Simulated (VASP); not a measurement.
# ZrS2 (P-3m1) in VASP: single point with PBE

Aim: the single point of ZrS2 with PBE.

Program: VASP 6.6.1. These are calculated values, not measurements. Logs are shortened: lines on timing, memory, paths and dates and some standing lists are left out, and cuts for length are marked.

### 1 The cell of the first run

Symmetry: P-3m1, No. 164, trigonal system. The conventional cell has a = 3.691 Å, b = 3.691 Å, c = 6.041 Å, α = 90.00°, β = 90.00°, γ = 120.00°. Zr (site symmetry -3m) has 6 S at 2.57 Å within 3.4 Å. S (site symmetry 3m) has 3 Zr at 2.57 Å within 3.4 Å.

### 2 Single point, PBE

File INCAR:

```
  ALGO = Normal
  EDIFF = 1E-6
  ENCUT = 500
  GGA = PE
  GGA_COMPAT = False
  ISIF = 2
  ISMEAR = 0
  KPAR = 2
  LASPH = True
  LCHARG = True
  LREAL = Auto
  LVHAR = True
  LWAVE = False
  NBANDS = 249
  NCORE = 2
  NELM = 120
  PREC = Accurate
  SIGMA = 0.05
```

File KPOINTS:

```
k-points
0
Gamma
  3 3 1
```

File POSCAR:

```
ZrS2
1.0
   11.0741480000      0.0000000000      0.0000000000
   -5.5370740000      9.5904930000      0.0000000000
    0.0000000000      0.0000000000     12.0821540000
Zr S
18 36
Direct
    0.0000000000      0.0000000000      0.0000000000
    0.0000000000      0.0000000000      0.5000000000
    0.0000000000      0.3333330000      0.0000000000
    0.0000000000      0.3333330000      0.5000000000
    0.0000000000      0.6666670000      0.0000000000
    0.0000000000      0.6666670000      0.5000000000
    0.3333330000      0.0000000000      0.0000000000
    0.3333330000      0.0000000000      0.5000000000
    0.3333330000      0.3333330000      0.0000000000
    0.3333330000      0.3333330000      0.5000000000
    0.3333330000      0.6666670000      0.0000000000
    0.3333330000      0.6666670000      0.5000000000
    0.6666670000      0.0000000000      0.0000000000
    0.6666670000      0.0000000000      0.5000000000
    0.6666670000      0.3333330000      0.0000000000
    0.6666670000      0.3333330000      0.5000000000
    0.6666670000      0.6666670000      0.0000000000
    0.6666670000      0.6666670000      0.5000000000
    0.2222220000      0.1111110000      0.3810450000
    0.2222220000      0.1111110000      0.8810450000
    0.2222220000      0.4444440000      0.3810450000
    0.2222220000      0.4444440000      0.8810450000
    0.2222220000      0.7777780000      0.3810450000
    0.2222220000      0.7777780000      0.8810450000
    0.5555560000      0.1111110000      0.3810450000
    0.5555560000      0.1111110000      0.8810450000
    0.5555560000      0.4444440000      0.3810450000
    0.5555560000      0.4444440000      0.8810450000
    0.5555560000      0.7777780000      0.3810450000
    0.5555560000      0.7777780000      0.8810450000
    0.8888890000      0.1111110000      0.3810450000
    0.8888890000      0.1111110000      0.8810450000
    0.8888890000      0.4444440000      0.3810450000
    0.8888890000      0.4444440000      0.8810450000
    0.8888890000      0.7777780000      0.3810450000
    0.8888890000      0.7777780000      0.8810450000
    0.1111110000      0.2222220000      0.1189550000
    0.1111110000      0.2222220000      0.6189550000
    0.1111110000      0.5555560000      0.1189550000
    0.1111110000      0.5555560000      0.6189550000
    0.1111110000      0.8888890000      0.1189550000
    0.1111110000      0.8888890000      0.6189550000
    0.4444440000      0.2222220000      0.1189550000
    0.4444440000      0.2222220000      0.6189550000
    0.4444440000      0.5555560000      0.1189550000
    0.4444440000      0.5555560000      0.6189550000
    0.4444440000      0.8888890000      0.1189550000
    0.4444440000      0.8888890000      0.6189550000
    0.7777780000      0.2222220000      0.1189550000
    0.7777780000      0.2222220000      0.6189550000
    0.7777780000      0.5555560000      0.1189550000
    0.7777780000      0.5555560000      0.6189550000
    0.7777780000      0.8888890000      0.1189550000
    0.7777780000      0.8888890000      0.6189550000
```

Potentials or basis: VASP PAW PBE potentials, release 64 (Zr_sv, S).

On the command line:

```
$ cat potpaw_PBE.64/Zr_sv/POTCAR potpaw_PBE.64/S/POTCAR > POTCAR
$ mpirun -np 4 vasp_std > vasp.out
```

OUTCAR:

```text
EDIFF = 1E-6
   ENCUT = 500
   GGA = PE
   ISIF = 2
   ISMEAR = 0
   LASPH = True
   LREAL = Auto
   NELM = 120
   PREC = Accurate

 ion  position               nearest neighbor table
   1  0.000  0.000  0.000-  36 2.57  37 2.57  20 2.57  32 2.57  41 2.57  53 2.57   9 3.69  17 3.69
                             3 3.69   5 3.69  13 3.69   7 3.69
   2  0.000  0.000  0.500-  35 2.57  38 2.57  19 2.57  31 2.57  42 2.57  54 2.57  10 3.69  18 3.69
                             4 3.69   6 3.69  14 3.69   8 3.69
   3  0.000  0.333  0.000-  32 2.57  34 2.57  22 2.57  37 2.57  49 2.57  39 2.57   1 3.69  13 3.69
                             9 3.69  15 3.69  11 3.69   5 3.69
   4  0.000  0.333  0.500-  31 2.57  33 2.57  21 2.57  38 2.57  50 2.57  40 2.57   2 3.69  14 3.69
                            10 3.69  16 3.69  12 3.69   6 3.69
   5  0.000  0.667  0.000-  41 2.57  39 2.57  24 2.57  36 2.57  51 2.57  34 2.57   1 3.69   7 3.69
                            11 3.69  17 3.69  15 3.69   3 3.69
   6  0.000  0.667  0.500-  42 2.57  40 2.57  23 2.57  35 2.57  52 2.57  33 2.57   2 3.69   8 3.69
                            12 3.69  18 3.69  16 3.69   4 3.69
   7  0.333  0.000  0.000-  24 2.57  43 2.57  47 2.57  20 2.57  41 2.57  26 2.57   5 3.69   9 3.69
                            11 3.69   1 3.69  15 3.69  13 3.69
   8  0.333  0.000  0.500-  23 2.57  44 2.57  48 2.57  19 2.57  42 2.57  25 2.57   6 3.69  10 3.69
                            12 3.69   2 3.69  16 3.69  14 3.69
   9  0.333  0.333  0.000-  20 2.57  22 2.57  43 2.57  37 2.57  45 2.57  28 2.57   1 3.69   7 3.69
                             3 3.69  11 3.69  17 3.69  15 3.69
  10  0.333  0.333  0.500-  19 2.57  21 2.57  44 2.57  38 2.57  46 2.57  27 2.57   2 3.69   8 3.69
                             4 3.69  12 3.69  18 3.69  16 3.69
  11  0.333  0.667  0.000-  47 2.57  45 2.57  24 2.57  39 2.57  22 2.57  30 2.57   7 3.69   5 3.69
                             3 3.69  13 3.69   9 3.69  17 3.69
[... 55 lines left out ...]
  Lattice vectors:

 A1 = (  11.0741480000,   0.0000000000,   0.0000000000)
 A2 = (  -5.5370740000,   9.5904930000,   0.0000000000)
 A3 = (   0.0000000000,   0.0000000000,  12.0821540000)

Analysis of symmetry for initial positions (statically):
=====================================================================
 Subroutine PRICEL returns following result:

  LATTYP: Found a hexagonal cell.
 ALAT       =     3.6913789753
 C/A-ratio  =     1.6365366549

  Lattice vectors:

 A1 = (   3.6913789753,   0.0000000000,   0.0000000000)
 A2 = (  -1.8456894876,   3.1968278032,   0.0000000000)
 A3 = (   0.0000000000,   0.0000000000,   6.0410770000)

  18 primitive cells build up your supercell.

 Routine SETGRP: Setting up the symmetry group for a
 hexagonal supercell.

 Subroutine GETGRP returns: Found 12 space group operations
 (whereof 12 operations were pure point group operations)
 out of a pool of 24 trial point group operations.

The static configuration has the point symmetry D_3d.

Analysis of symmetry for dynamics (positions and initial velocities):
=====================================================================
 Subroutine PRICEL returns following result:

  LATTYP: Found a hexagonal cell.
 ALAT       =     3.6913789753
 C/A-ratio  =     1.6365366549

  Lattice vectors:

 A1 = (   3.6913789753,   0.0000000000,   0.0000000000)
 A2 = (  -1.8456894876,   3.1968278032,   0.0000000000)
 A3 = (   0.0000000000,   0.0000000000,   6.0410770000)

  18 primitive cells build up your supercell.

 Routine SETGRP: Setting up the symmetry group for a
 hexagonal supercell.

 Subroutine GETGRP returns: Found 12 space group operations
 (whereof 12 operations were pure point group operations)
 out of a pool of 24 trial point group operations.

The dynamic configuration has the point symmetry D_3d.

 Subroutine INISYM returns: Found 12 space group operations
 (whereof 12 operations are pure point group operations),
 and found    18 'primitive' translations

----------------------------------------------------------------------------------------

                                     Primitive cell

  volume of cell :      71.2890

  direct lattice vectors                    reciprocal lattice vectors
     3.691378975  0.000000000  0.000000000     0.270901473  0.156405046  0.000000000
    -1.845689488  3.196827803  0.000000000     0.000000000  0.312810092  0.000000000
     0.000000000  0.000000000  6.041077000     0.000000000  0.000000000  0.165533397

  length of vectors
     3.691378975  3.691378833  6.041077000     0.312810080  0.312810092  0.165533397

  position of ions in fractional coordinates (direct lattice)
     0.000000000  0.000000000  0.000000000
     0.666669667  0.333333333  0.762090000
     0.333333333  0.666669667  0.237910000

  ion indices of the primitive-cell ions
   primitive index   ion index
                 1           1
                 2          32
                 3          41

----------------------------------------------------------------------------------------

 KPOINTS: k-points

Automatic generation of k-mesh.
 Grid dimensions read from file:
 generate k-points for:    3    3    1

 Generating k-lattice:

  Cartesian coordinates                     Fractional coordinates (reciprocal lattice)
     0.030100134  0.017378321  0.000000000     0.333333333  0.000000000  0.000000000
     0.000000000  0.034756642  0.000000000     0.000000000  0.333333333  0.000000000
     0.000000000  0.000000000  0.082766699     0.000000000  0.000000000  1.000000000

  Length of vectors
     0.034756641  0.034756642  0.082766699

  Shift w.r.t. Gamma in fractional coordinates (k-lattice)
     0.000000000  0.000000000  0.000000000

 Subroutine IBZKPT returns following result:
 ===========================================

 Found      3 irreducible k-points:

 Following reciprocal coordinates:
            Coordinates               Weight
  0.000000  0.000000  0.000000      1.000000
  0.333333  0.000000  0.000000      6.000000
  0.333333  0.333333  0.000000      2.000000
   k-points           NKPTS =      3   k-points in BZ     NKDIM =      3   number of bands    NBANDS=    249
   number of dos      NEDOS =    301   number of ions     NIONS =     54
   total plane-waves  NPLWV = 635040
   dimension x,y,z NGX =    84 NGY =   84 NGZ =   90
   dimension x,y,z NGXF=   168 NGYF=  168 NGZF=  180
   ions per type =              18  36
   NGX,Y,Z   is equivalent  to a cutoff of  12.61, 12.61, 12.38 a.u.
   NGXF,Y,Z  is equivalent  to a cutoff of  25.22, 25.22, 24.77 a.u.
 SYSTEM =  unknown system
   PREC   = accura    normal or accurate (medium, high low for compatibility)
   ISTART =      0    job   : 0-new  1-cont  2-samecut
   ICHARG =      2    charge: 1-file 2-atom 10-const
   ISPIN  =      1    spin polarized calculation?
   LNONCOLLINEAR =      F non collinear calculations
   LSORBIT =      F    spin-orbit coupling
   LASPH  =      T    aspherical Exc in radial PAW
   ENCUT  =  500.0 eV  36.75 Ry    6.06 a.u.  20.19 20.19 22.03*2*pi/ulx,y,z
   NELM   =    120;   NELMIN=  2; NELMDL= -5     # of ELM steps
   EDIFF  = 0.1E-05   stopping-criterion for ELM
   LREAL  =      T    real-space projection
   EDIFFG = 0.1E-04   stopping-criterion for IOM
   NSW    =      0    number of steps for IOM
   IBRION =     -1    ionic relax: 0-MD 1-quasi-New 2-CG
   NFREE  =      0    steps in history (QN), initial steepest desc. (CG)
   ISIF   =      2    stress and relaxation
   ISYM   =      2    0-nonsym 1-usesym 2-fastsym
   POTIM  = 0.5000    time-step for ionic-motion
   TEBEG  =    0.0;   TEEND  =   0.0 temperature during run
   PSTRESS=    0.0 pullay stress
   NELECT =     432.0000    total number of electrons
   NUPDOWN=      -1.0000    fix difference up-down
   EMIN   =  10.00;   EMAX   =-10.00  energy-range for DOS
   EFERMI =   0.00;   METHOD = LEGACY
   ISMEAR =     0;   SIGMA  =   0.05  broadening in eV -4-tet -1-fermi 0-gaus
   EFERMI_NEDOS =   21; number of points for ismear=-14 and -15
   IALGO  =     38    algorithm
   IMIX   =      4    mixing-type and parameters
     AMIX     =   0.40;   BMIX     =  1.00
     AMIX_MAG =   1.60;   BMIX_MAG =  1.00
  volume/ion in A,a.u.               =      23.76       160.36
  Fermi-wavevector in a.u.,A,eV,Ry     =   1.138861  2.152136 17.646828  1.297005
  Thomas-Fermi vector in A             =   2.275565
   LORBIT       =      0    0 simple, 1 ext, 2 COOP (PROOUT), +10 PAW based schemes
   GGA     = PE    functional components
   LHFCALC =     F    Hartree Fock is set to
   AEXX    =    0.0000 exact exchange contribution
   IVDW    =     0    specifies the selected vdW correction
   LEPSILON=     F    determine dielectric tensor
   LRPA    =     F    only Hartree local field effects (RPA)
 non-spin polarized calculation
 Gauss-broadening in eV      SIGMA  =   0.05
  energy-cutoff  :      500.00
  volume of cell :     1283.20
 maximum number of plane-waves:     32604
 NGX is ok and might be reduce to    84

 number of electron     431.9999993 magnetization

 Free energy of the ion-electron system (eV)
  ---------------------------------------------------
  ext. energy  EPLUGINS =         0.00000000
  ---------------------------------------------------
  free energy    TOTEN  =      -385.61138696 eV

  energy without entropy =     -385.61138696  energy(sigma->0) =     -385.61138696

 E-fermi :   4.5009     XC(G=0):  -9.3224

 val. band max:        4.1170031993   @ k =   0.3333   0.0000   0.0000
 cond. band min:       5.1761342619   @ k =   0.3333   0.0000   0.0000
 fundamental gap:      1.0591310626
 Fermi energy:         4.5008803225

 k-point     1 :       0.0000    0.0000    0.0000
  band No.  band energies     occupation
      1     -44.8667      2.00000
      2     -44.8666      2.00000
      3     -44.8538      2.00000
      4     -44.8538      2.00000
      5     -44.8537      2.00000
      6     -44.8537      2.00000
[... 682 lines left out ...]
    227       6.1207      0.00000
    228       6.1207      0.00000
 [bands above 228 left out]

------------------------ aborting loop because EDIFF is reached ----------------------------------------

  FORCE on cell =-STRESS in cart. coord.  units (eV):
  Direction    XX          YY          ZZ          XY          YZ          ZX
  --------------------------------------------------------------------------------------
  -------------------------------------------------------------------------------------
  Total        0.8410737      0.8410736      9.6547985      0.0000000      0.0000000      0.0000000
  in kB        1.0501444      1.0501443     12.0547491      0.0000000      0.0000000      0.0000000
  external PRESSURE =       4.7183459 kB  Pullay stress =       0.0000000 kB

 VOLUME and BASIS-vectors are now :
 -----------------------------------------------------------------------------
  energy-cutoff  :      500.00
  volume of cell :     1283.20
      direct lattice vectors                 reciprocal lattice vectors
    11.074148000  0.000000000  0.000000000     0.090300401  0.052134963  0.000000000
    -5.537074000  9.590493000  0.000000000     0.000000000  0.104269926  0.000000000
     0.000000000  0.000000000 12.082154000     0.000000000  0.000000000  0.082766699

 POSITION                                       TOTAL-FORCE (eV/Angst)
 -----------------------------------------------------------------------------------
      0.00000      0.00000      0.00000         0.000000     -0.000000     -0.000000
      0.00000      0.00000      6.04108         0.000000      0.000000     -0.000000
     -1.84569      3.19683      0.00000        -0.000000      0.000000     -0.000000
     -1.84569      3.19683      6.04108        -0.000000      0.000000     -0.000000
     -3.69138      6.39367      0.00000        -0.000000      0.000000     -0.000000
     -3.69138      6.39367      6.04108         0.000000      0.000000     -0.000000
[... 46 lines left out ...]
      3.69138      8.52488      1.43723        -0.000000      0.000000      0.041156
      3.69138      8.52488      7.47831        -0.000000     -0.000000      0.041156
 -----------------------------------------------------------------------------------
    total drift:                               -0.000000      0.000000      0.000000

  FREE ENERGIE OF THE ION-ELECTRON SYSTEM (eV)
  ---------------------------------------------------
  free  energy   TOTEN  =      -385.6113869635 eV

  energy  without entropy=     -385.6113869635  energy(sigma->0) =     -385.61138696
```

It took 23 min on 4 MPI ranks of AMD EPYC 7R43 (Zen 3), shared host; peak memory 0.8 GiB.

What came out:

```yaml
Free_energy: -385.6114 eV
Pressure: 0.5 GPa
Largest_force: 0.041 eV/Å
Band_gap_on_the_k_mesh: 1.06 eV
```

Forces on the atoms (eV/Å):
```
Zr   0.000  0.000  0.000
Zr   0.000  0.000  0.000
Zr   0.000  0.000  0.000
Zr   0.000  0.000  0.000
Zr   0.000  0.000  0.000
Zr   0.000  0.000  0.000
Zr   0.000  0.000  0.000
Zr   0.000  0.000  0.000
Zr   0.000  0.000  0.000
Zr   0.000  0.000  0.000
Zr   0.000  0.000  0.000
Zr   0.000  0.000  0.000
Zr   0.000  0.000  0.000
Zr   0.000  0.000  0.000
Zr   0.000  0.000  0.000
Zr   0.000  0.000  0.000
Zr   0.000  0.000  0.000
Zr   0.000  0.000  0.000
S    0.000  0.000 -0.041
S    0.000  0.000 -0.041
S    0.000  0.000 -0.041
S    0.000  0.000 -0.041
S    0.000  0.000 -0.041
S    0.000  0.000 -0.041
S    0.000  0.000 -0.041
S    0.000  0.000 -0.041
S    0.000  0.000 -0.041
S    0.000  0.000 -0.041
S    0.000  0.000 -0.041
S    0.000  0.000 -0.041
S    0.000  0.000 -0.041
S    0.000  0.000 -0.041
S    0.000  0.000 -0.041
S    0.000  0.000 -0.041
S    0.000  0.000 -0.041
S    0.000  0.000 -0.041
S    0.000  0.000  0.041
S    0.000  0.000  0.041
S    0.000  0.000  0.041
S    0.000  0.000  0.041
S    0.000  0.000  0.041
S    0.000  0.000  0.041
S    0.000  0.000  0.041
S    0.000  0.000  0.041
S    0.000  0.000  0.041
S    0.000  0.000  0.041
S    0.000  0.000  0.041
S    0.000  0.000  0.041
S    0.000  0.000  0.041
S    0.000  0.000  0.041
S    0.000  0.000  0.041
S    0.000  0.000  0.041
S    0.000  0.000  0.041
S    0.000  0.000  0.041
```

Caveat: the k points lie up to 0.52 Å⁻¹ apart; this functional lacks dispersion, which binds layers or chains, so the pressure and a relaxed spacing across them are unreliable.
